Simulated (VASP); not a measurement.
# AlAg (P1) in VASP: further runs

AlAg is run at these levels: LDA; tasks: single point.

Everything below comes from runs of VASP 6.6.1. Logs are shortened: lines on timing, memory, paths and dates and some standing lists are left out, and cuts for length are marked.

## (1) The cell of the first run

The typed cell holds 8 atoms: a = 5.293 Å, b = 3.189 Å, c = 8.788 Å, α = 83.22°, β = 97.21°, γ = 88.76°.

## (2) Single point, LDA

File INCAR:

```
SYSTEM = AlAg
ALGO = Normal ; EDIFF = 1E-6
ENCUT = 520 ; GGA = CA
ISIF = 2 ; ISMEAR = -1
LASPH = .True. ; LCHARG = .True.
LELF = .True. ; LREAL = .False.
LVHAR = .True. ; LWAVE = .False.
NBANDS = 38 ; NELM = 100
PREC = Accurate ; SIGMA = 0.05
```

File KPOINTS:

```
k-points
0
Gamma
  3 5 2
  0 0 0
```

File POSCAR:

```
AlAg
1.0
    4.5547070000      2.6959050000     -0.0748580000
   -1.5650000000      2.7769030000     -0.0935570000
   -1.5134600000      0.6300320000      8.6332390000
Al Ag
4 4
Direct
    0.1825617920      0.4577493634      0.1387408443
    0.6876360881      0.8295941122      0.1331631614
    0.3198035680      0.9811935805      0.8742342687
    0.7835539814      0.6125072206      0.8607336855
    0.4512065127      0.6344561103      0.6402373695
    0.9495451487      0.1433129656      0.6450756178
    0.0817281607      0.8331842584      0.3749266326
    0.5992884528      0.3073644899      0.3828438706
```

Potentials or basis: VASP PAW LDA potentials, release 64 (Al, Ag).

Launch:

```bash
cat potpaw_LDA.64/Al/POTCAR potpaw_LDA.64/Ag/POTCAR > POTCAR
mpirun -np 1 vasp_std > vasp.out
```

OUTCAR:

```text
SYSTEM = AlAg
   EDIFF = 1E-6
   ENCUT = 520
   GGA = CA
   ISIF = 2
   ISMEAR = -1
   LASPH = .True.
   LREAL = .False.
   NELM = 100
   PREC = Accurate

 ion  position               nearest neighbor table
   1  0.183  0.458  0.139-   7 2.62   7 2.81   2 2.84   8 2.87   3 2.88   2 2.95   4 3.01   3 3.07
                             2 3.31   2 3.33
   2  0.688  0.830  0.133-   4 2.67   8 2.69   7 2.79   3 2.79   1 2.84   8 2.89   1 2.95   1 3.31
                             1 3.33   4 3.34
   3  0.320  0.981  0.874-   5 2.61   6 2.62   4 2.72   2 2.79   1 2.88   5 2.91   1 3.07   4 3.09
                             4 3.21
   4  0.784  0.613  0.861-   5 2.44   6 2.64   2 2.67   3 2.72   6 2.76   1 3.01   3 3.09   3 3.21
                             2 3.34
   5  0.451  0.634  0.640-   4 2.44   3 2.61   8 2.79   7 2.85   3 2.91   6 3.03   6 3.09   6 3.11
                             8 3.12   6 3.13
   6  0.950  0.143  0.645-   3 2.62   4 2.64   8 2.76   4 2.76   7 2.84   5 3.03   5 3.09   5 3.11
                             5 3.13   7 3.20
   7  0.082  0.833  0.375-   1 2.62   2 2.79   1 2.81   6 2.84   5 2.85   8 2.95   8 3.09   8 3.15
                             8 3.17   6 3.20
   8  0.599  0.307  0.383-   2 2.69   6 2.76   5 2.79   1 2.87   2 2.89   7 2.95   7 3.09   5 3.12
                             7 3.15   7 3.17

  LATTYP: Found a triclinic cell.
 ALAT       =     3.1889133233
 B/A-ratio  =     1.9192342186
 C/A-ratio  =     2.8182452087
 COS(alpha) =     0.0118625455
 COS(beta)  =     0.2393215162
 COS(gamma) =     0.5023316418

  Lattice vectors:

 A1 = (   1.5650000000,  -2.7769030000,   0.0935570000)
 A2 = (   6.1197070000,  -0.0809980000,   0.0186990000)
 A3 = (   0.0515400000,  -2.1468710000,   8.7267960000)

Analysis of symmetry for initial positions (statically):
=====================================================================
 Subroutine PRICEL returns:
 Original cell was already a primitive cell.

 Routine SETGRP: Setting up the symmetry group for a
 triclinic supercell.

 Subroutine GETGRP returns: Found  1 space group operations
 (whereof  1 operations were pure point group operations)
 out of a pool of  2 trial point group operations.

The static configuration has the point symmetry C_1 .

Analysis of symmetry for dynamics (positions and initial velocities):
=====================================================================
 Subroutine PRICEL returns:
 Original cell was already a primitive cell.

 Routine SETGRP: Setting up the symmetry group for a
 triclinic supercell.

 Subroutine GETGRP returns: Found  1 space group operations
 (whereof  1 operations were pure point group operations)
 out of a pool of  2 trial point group operations.

The dynamic configuration has the point symmetry C_1 .

 Subroutine INISYM returns: Found  1 space group operations
 (whereof  1 operations are pure point group operations),
 and found     1 'primitive' translations

----------------------------------------------------------------------------------------

                                     Primitive cell

  volume of cell :     146.0269

  direct lattice vectors                    reciprocal lattice vectors
     4.554707000  2.695905000 -0.074858000     0.164576655  0.093493857  0.022028356
    -1.565000000  2.776903000 -0.093557000    -0.159707304  0.268502528 -0.047592312
    -1.513460000  0.630032000  8.633239000    -0.000303693  0.003720394  0.115506637

  length of vectors
     5.293284741  3.188913323  8.787509154     0.190556619  0.316014333  0.115566936

  position of ions in fractional coordinates (direct lattice)
     0.182561792  0.457749363  0.138740844
     0.687636088  0.829594112  0.133163161
     0.319803568  0.981193580  0.874234269
     0.783553981  0.612507221  0.860733686
     0.451206513  0.634456110  0.640237369
     0.949545149  0.143312966  0.645075618
     0.081728161  0.833184258  0.374926633
     0.599288453  0.307364490  0.382843871

  ion indices of the primitive-cell ions
   primitive index   ion index
                 1           1
                 2           2
                 3           3
                 4           4
                 5           5
                 6           6
                 7           7
                 8           8

----------------------------------------------------------------------------------------

 KPOINTS: k-points

Automatic generation of k-mesh.
 Grid dimensions read from file:
 generate k-points for:    3    5    2

 Generating k-lattice:

  Cartesian coordinates                     Fractional coordinates (reciprocal lattice)
     0.054858885  0.031164619  0.007342785     0.333333333 -0.000000000  0.000000000
    -0.031941461  0.053700506 -0.009518462     0.000000000  0.200000000 -0.000000000
    -0.000151847  0.001860197  0.057753319     0.000000000  0.000000000  0.500000000

  Length of vectors
     0.063518873  0.063202867  0.057783468

  Shift w.r.t. Gamma in fractional coordinates (k-lattice)
     0.000000000  0.000000000  0.000000000

 Subroutine IBZKPT returns following result:
 ===========================================

 Found     16 irreducible k-points:

 Following reciprocal coordinates:
            Coordinates               Weight
  0.000000  0.000000  0.000000      1.000000
  0.333333  0.000000  0.000000      2.000000
  0.000000  0.200000  0.000000      2.000000
  0.333333  0.200000 -0.000000      2.000000
 -0.333333  0.200000 -0.000000      2.000000
  0.000000  0.400000  0.000000      2.000000
[... 8 lines left out ...]
  0.333333  0.400000  0.500000      2.000000
 -0.333333  0.400000  0.500000      2.000000
   k-points           NKPTS =     16   k-points in BZ     NKDIM =     16   number of bands    NBANDS=     38
   number of dos      NEDOS =    301   number of ions     NIONS =      8
   total plane-waves  NPLWV =  67200
   dimension x,y,z NGX =    40 NGY =   24 NGZ =   70
   dimension x,y,z NGXF=    80 NGYF=   48 NGZF=  140
   ions per type =               4   4
   NGX,Y,Z   is equivalent  to a cutoff of  12.56, 12.51, 13.24 a.u.
   NGXF,Y,Z  is equivalent  to a cutoff of  25.13, 25.02, 26.49 a.u.
 SYSTEM =  AlAg
   PREC   = accura    normal or accurate (medium, high low for compatibility)
   ISTART =      0    job   : 0-new  1-cont  2-samecut
   ICHARG =      2    charge: 1-file 2-atom 10-const
   ISPIN  =      1    spin polarized calculation?
   LNONCOLLINEAR =      F non collinear calculations
   LSORBIT =      F    spin-orbit coupling
   LASPH  =      T    aspherical Exc in radial PAW
   ENCUT  =  520.0 eV  38.22 Ry    6.18 a.u.   9.84  5.93 16.34*2*pi/ulx,y,z
   NELM   =    100;   NELMIN=  2; NELMDL= -5     # of ELM steps
   EDIFF  = 0.1E-05   stopping-criterion for ELM
   LREAL  =      F    real-space projection
   EDIFFG = 0.1E-04   stopping-criterion for IOM
   NSW    =      0    number of steps for IOM
   IBRION =     -1    ionic relax: 0-MD 1-quasi-New 2-CG
   NFREE  =      0    steps in history (QN), initial steepest desc. (CG)
   ISIF   =      2    stress and relaxation
   ISYM   =      2    0-nonsym 1-usesym 2-fastsym
   POTIM  = 0.5000    time-step for ionic-motion
   TEBEG  =    0.0;   TEEND  =   0.0 temperature during run
   PSTRESS=    0.0 pullay stress
   NELECT =      56.0000    total number of electrons
   NUPDOWN=      -1.0000    fix difference up-down
   EMIN   =  10.00;   EMAX   =-10.00  energy-range for DOS
   EFERMI =   0.00;   METHOD = LEGACY
   ISMEAR =    -1;   SIGMA  =   0.05  broadening in eV -4-tet -1-fermi 0-gaus
   EFERMI_NEDOS =   21; number of points for ismear=-14 and -15
   IALGO  =     38    algorithm
   IMIX   =      4    mixing-type and parameters
     AMIX     =   0.40;   BMIX     =  1.00
     AMIX_MAG =   1.60;   BMIX_MAG =  1.00
  volume/ion in A,a.u.               =      18.25       123.18
  Fermi-wavevector in a.u.,A,eV,Ry     =   1.189396  2.247633 19.247667  1.414664
  Thomas-Fermi vector in A             =   2.325505
   LORBIT       =      0    0 simple, 1 ext, 2 COOP (PROOUT), +10 PAW based schemes
   GGA     = CA    functional components
   LHFCALC =     F    Hartree Fock is set to
   AEXX    =    0.0000 exact exchange contribution
   IVDW    =     0    specifies the selected vdW correction
   LEPSILON=     F    determine dielectric tensor
   LRPA    =     F    only Hartree local field effects (RPA)
 non-spin polarized calculation
  energy-cutoff  :      520.00
  volume of cell :      146.03
 maximum number of plane-waves:      3960
   NGX = 19   NGY = 11   NGZ = 33

 number of electron      56.0000001 magnetization

 Free energy of the ion-electron system (eV)
  ---------------------------------------------------
  ext. energy  EPLUGINS =         0.00000000
  ---------------------------------------------------
  free energy    TOTEN  =       -31.13571080 eV

  energy without entropy =      -31.10655032  energy(sigma->0) =      -31.12113056

 E-fermi :   7.2864     XC(G=0): -11.0509

 val. band max:        7.2783806031   @ k =   0.3333   0.4000   0.5000
 cond. band min:       7.3091545732   @ k =   0.0000   0.2000   0.0000
 fundamental gap:      0.0307739701
 Fermi energy:         7.2863963339

 k-point     1 :       0.0000    0.0000    0.0000
  band No.  band energies     occupation
      1      -2.4615      2.00000
      2      -0.3920      2.00000
      3       0.6459      2.00000
      4       0.6910      2.00000
      5       0.9093      2.00000
      6       1.1247      2.00000
[... 30 lines left out ...]
     37      14.3208      0.00000
     38      14.5883      0.00000

 k-point     2 :       0.3333    0.0000    0.0000
  band No.  band energies     occupation
      1      -1.8979      2.00000
      2      -0.3332      2.00000
      3       0.0593      2.00000
      4       0.8261      2.00000
      5       1.2460      2.00000
      6       1.3021      2.00000
[... 30 lines left out ...]
     37      13.5720      0.00000
     38      13.9923      0.00000
[... 531 lines left out ...]
     37      11.9632      0.00000
     38      12.3436      0.00000

 k-point    16 :      -0.3333    0.4000    0.5000
  band No.  band energies     occupation
      1      -0.0221      2.00000
      2       0.7097      2.00000
      3       1.0054      2.00000
      4       1.1176      2.00000
      5       1.1840      2.00000
      6       1.2412      2.00000
[... 30 lines left out ...]
     37      11.8105      0.00000
     38      12.2072      0.00000

------------------------ aborting loop because EDIFF is reached ----------------------------------------

  FORCE on cell =-STRESS in cart. coord.  units (eV):
  Direction    XX          YY          ZZ          XY          YZ          ZX
  --------------------------------------------------------------------------------------
  -------------------------------------------------------------------------------------
  Total       -6.9184020    -10.6902821     -3.2821832      0.6347985      1.9398017     -0.1978247
  in kB      -75.9073179   -117.2916291    -36.0114551      6.9648814     21.2831147     -2.1704930
  external PRESSURE =     -76.4034674 kB  Pullay stress =       0.0000000 kB

 VOLUME and BASIS-vectors are now :
 -----------------------------------------------------------------------------
  energy-cutoff  :      520.00
  volume of cell :      146.03
      direct lattice vectors                 reciprocal lattice vectors
     4.554707000  2.695905000 -0.074858000     0.164576655  0.093493857  0.022028356
    -1.565000000  2.776903000 -0.093557000    -0.159707304  0.268502528 -0.047592312
    -1.513460000  0.630032000  8.633239000    -0.000303693  0.003720394  0.115506637

 POSITION                                       TOTAL-FORCE (eV/Angst)
 -----------------------------------------------------------------------------------
     -0.09484      1.85071      1.14129         0.330165     -0.114242      0.102764
      1.63213      4.24140      1.02054        -0.245353      0.263262      0.652555
     -1.40207      4.13764      7.43174        -0.600989      0.039762      0.002002
      1.30760      4.35555      7.31496         1.053181      0.268811      0.403510
      0.09322      3.38160      5.43419        -0.388448     -0.368742     -0.641306
      3.12432      3.36427      5.48460         0.013361      0.216698     -0.006834
     -1.49912      2.77022      3.15276        -0.015500     -0.018324     -0.040324
      1.66914      2.71035      3.23156        -0.146417     -0.287225     -0.472366
 -----------------------------------------------------------------------------------
    total drift:                                0.000099     -0.000215      0.000100

  FREE ENERGIE OF THE ION-ELECTRON SYSTEM (eV)
  ---------------------------------------------------
  free  energy   TOTEN  =       -31.1357107979 eV

  energy  without entropy=      -31.1065503159  energy(sigma->0) =      -31.12113056
```

Run time: 29 s. Hardware: 1 thread of Intel Xeon 6975P-C (Granite Rapids), shared host; peak memory 0.23 GiB.

Results:

| Property | Result |
| --- | --- |
| Free energy | -31.1357 eV |
| Pressure | -7.6 GPa |
| Largest force | 1.159 eV/Å |
| Band gap on the k mesh | zero (band 28 reaches 7.62 eV, above the bottom of band 29 at 6.67 eV) |

Forces on the atoms (eV/Å):
```
Al   0.330 -0.114  0.103
Al  -0.245  0.263  0.653
Al  -0.601  0.040  0.002
Al   1.053  0.269  0.404
Ag  -0.388 -0.369 -0.641
Ag   0.013  0.217 -0.007
Ag  -0.015 -0.018 -0.040
Ag  -0.146 -0.287 -0.472
```

Caveat: the k points lie up to 0.40 Å⁻¹ apart; forces of over 1 eV/Å act on the atoms, so gaps and moduli don't describe the material at rest.

## (3) Single point, LDA

File INCAR:

```
SYSTEM = AlAg
PREC = Accurate ; ENCUT = 520
EDIFF = 1E-7 ; ISMEAR = -1
SIGMA = 0.05 ; LREAL = .False.
LASPH = .True. ; NELM = 100
ALGO = Normal ; ISIF = 2
LWAVE = .False. ; LCHARG = .True.
GGA = CA ; LELF = .True.
LVHAR = .True. ; NBANDS = 38
```

File KPOINTS:

```
Automatic mesh
0
Gamma
  3 5 2
  0 0 0
```

File POSCAR:

```
AlAg
1.0
    4.5547070000      2.6959050000     -0.0748580000
   -1.5650000000      2.7769030000     -0.0935570000
   -1.5134600000      0.6300320000      8.6332390000
Al Ag
4 4
Direct
    0.1888846601      0.4506792941      0.1365442021
    0.7076255910      0.8317906331      0.1422415472
    0.3037534945      0.9803157460      0.8724313991
    0.8107165490      0.6068627883      0.8661260138
    0.4475685786      0.6410314386      0.6365827550
    0.9450775821      0.1517998478      0.6488673088
    0.0841586546      0.8425481215      0.3786503794
    0.5991281701      0.2909730295      0.3825178592
```

Potentials or basis: VASP PAW LDA potentials, release 64 (Al, Ag).

Launch:

```bash
cat potpaw_LDA.64/Al/POTCAR potpaw_LDA.64/Ag/POTCAR > POTCAR
mpirun -np 1 vasp_std > vasp.out
```

OUTCAR:

```text
SYSTEM = AlAg
   PREC = Accurate
   ENCUT = 520
   EDIFF = 1E-7
   ISMEAR = -1
   LREAL = .False.
   LASPH = .True.
   NELM = 100
   ISIF = 2
   GGA = CA

 ion  position               nearest neighbor table
   1  0.189  0.451  0.137-   7 2.70   2 2.81   7 2.82   3 2.84   8 2.86   4 2.90   2 3.02   3 3.02
                             2 3.26   2 3.34
   2  0.708  0.832  0.142-   8 2.69   7 2.70   4 2.73   1 2.81   8 2.82   3 2.97   1 3.02   1 3.26
                             1 3.34   4 3.36
   3  0.304  0.980  0.872-   6 2.55   5 2.63   1 2.84   4 2.89   4 2.92   5 2.96   2 2.97   1 3.02
                             4 3.24
[... 871 lines left out ...]
  in kB      -82.7201224   -116.8395627    -42.5747512      7.1992289     16.8691618     -1.9941988
  external PRESSURE =     -80.7114788 kB  Pullay stress =       0.0000000 kB

 VOLUME and BASIS-vectors are now :
 -----------------------------------------------------------------------------
  energy-cutoff  :      520.00
  volume of cell :      146.03
      direct lattice vectors                 reciprocal lattice vectors
     4.554707000  2.695905000 -0.074858000     0.164576655  0.093493857  0.022028356
    -1.565000000  2.776903000 -0.093557000    -0.159707304  0.268502528 -0.047592312
    -1.513460000  0.630032000  8.633239000    -0.000303693  0.003720394  0.115506637

 POSITION                                       TOTAL-FORCE (eV/Angst)
 -----------------------------------------------------------------------------------
     -0.05165      1.84674      1.12252         0.379302     -0.004174      0.357651
      1.70600      4.30711      1.09721        -0.414961      0.077662      0.261308
     -1.47108      4.09079      7.41746         0.144043      0.335272      0.161417
      1.43199      4.41650      7.36001         0.122611     -0.187380      0.129395
      0.07189      3.38775      5.40229        -0.066285     -0.104905     -0.028269
      3.08495      3.37818      5.51688        -0.042367      0.159269     -0.315958
     -1.50834      2.80512      3.18385         0.082581     -0.039871     -0.168158
      1.69455      2.66419      3.23030        -0.204924     -0.235873     -0.397387
 -----------------------------------------------------------------------------------
    total drift:                                0.000342      0.000108     -0.000033

  FREE ENERGIE OF THE ION-ELECTRON SYSTEM (eV)
  ---------------------------------------------------
  free  energy   TOTEN  =       -31.2698033672 eV

  energy  without entropy=      -31.2439790287  energy(sigma->0) =      -31.25689120
```

stdout:

```text
POSCAR found type information on POSCAR AlAg
 POSCAR found :  2 types and       8 ions
 scaLAPACK will be used
 LDA part: xc-table for (Slater(with rela. corr.)+CA(PZ))
 , standard interpolation
 POSCAR, INCAR and KPOINTS ok, starting setup
 FFT: planning ... GRIDC
 FFT: planning ... GRID_SOFT
 FFT: planning ... GRID
 WAVECAR not read
 entering main loop
```

It took 34 s on 1 thread of Intel Xeon 6975P-C (Granite Rapids), shared host; peak memory 0.23 GiB.

What came out:

* Free energy: -31.2698 eV
* Pressure: -8.1 GPa
* Largest force: 0.521 eV/Å
* Band gap on the k mesh: zero (band 28 reaches 7.66 eV, above the bottom of band 29 at 6.66 eV)

Forces on the atoms (eV/Å):
```
Al   0.379 -0.004  0.358
Al  -0.415  0.078  0.261
Al   0.144  0.335  0.161
Al   0.123 -0.187  0.129
Ag  -0.066 -0.105 -0.028
Ag  -0.042  0.159 -0.316
Ag   0.083 -0.040 -0.168
Ag  -0.205 -0.236 -0.397
```

Levels at points of the mesh, in eV from the Fermi level:
```tsv
k point	band 25	band 26	band 27	band 28	band 29	band 30	band 31	band 32
(0.00, 0.00, 0.00)	-3.38	-1.55	-1.38	-1.26	-0.47	0.96	1.57	2.93
(0.00, 0.00, 0.50)	-3.49	-3.27	-1.96	-1.38	-0.14	1.77	2.96	3.48
```

Caveat: the k points lie up to 0.40 Å⁻¹ apart.
